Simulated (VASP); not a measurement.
**Ni: single point with LDA**

Crystal: Ni.

```
Ni
1.0
     3.93876    0.00000    0.00000
    -1.96938    3.41107    0.00000
     0.00000    0.00000    2.36700
Ni
3
Direct
  0.00000 0.00000 0.00000
  0.33333 0.66667 0.50000
  0.66667 0.33333 0.50000
```

This isn't the form of Ni at room conditions, which is fcc.

```yaml
Program: VASP 6.6.1
Task: single point
Functional: LDA
Potentials_or_basis: VASP PAW LDA potentials, release 64 (Ni)
Cutoff: 520 eV
k_mesh: 11 × 11 × 15
Occupations: fermi-dirac, width 0.1 eV
Spin: no spin polarisation
```

The pressure is -8.8 GPa. The band gap on the k mesh is zero (bands 15 and 16 overlap by 0.56 eV).

Levels at points of the mesh, in eV from the Fermi level:
```
           k point  band 13  band 14  band 15  band 16  band 17  band 18  band 19  band 20
(0.00, 0.00, 0.00)    -1.03    -1.03     0.09     0.09     6.47     6.47     6.49     6.49
```

Wall time 2.3 min on 1 thread of Intel Xeon 8259CL, on a shared host, peak memory 0.18 GiB.

Caveat: the cell stands under tension; the run has no spin polarisation. Spin polarisation is off, so any magnetic state and its effect on volume and gap are missing.
